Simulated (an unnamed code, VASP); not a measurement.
## Lu in VASP and in the unnamed code

```xyz
1
Lattice="-1.7939 1.7939 1.7939 1.7939 -1.7939 1.7939 1.7939 1.7939 -1.7939" Properties=species:S:1:pos:R:3 pbc="T T T"
Lu    0.0000    0.0000    0.0000
```

Change from the starting cell: volume scaled by 0.88, LAPW.

Alike in both runs: task single point; functional LDA; k mesh 14 × 14 × 14; occupations fermi-dirac, width 0.1 eV; no spin polarisation.

|  | VASP | unnamed code |
| --- | --- | --- |
| version | VASP 6.6.1 | unnamed code |
| potentials or method | VASP PAW PBE potentials, release 64 (Lu), cutoff 520 eV | all-electron LAPW, scalar-relativistic |

|  | VASP | unnamed code | unnamed code less VASP |
| --- | --- | --- | --- |
| pressure (GPa) | 8.1 | 7.7 | -0.40 |

VASP's potentials were made for PBE, not for LDA. LDA's correlation is that of Perdew and Zunger in VASP and of Perdew and Wang (1992) in the unnamed code. The unnamed code ran all-electron here, and VASP with PAW potentials.

Spin-orbit coupling is off throughout.

Time and hardware:

- unnamed code: 11 s of wall time on 1 thread of an Arm Neoverse V2, started by `dft run input.yaml --threads 1 --pin off --max-ram 2048MiB --backend cpu --events-out ev --progress --plain --runs-dir out`.

Each run was timed once on a shared host, so it is rough. A time includes anything else that the run computed. The unnamed code was a development build. These times show the scale of the cost.
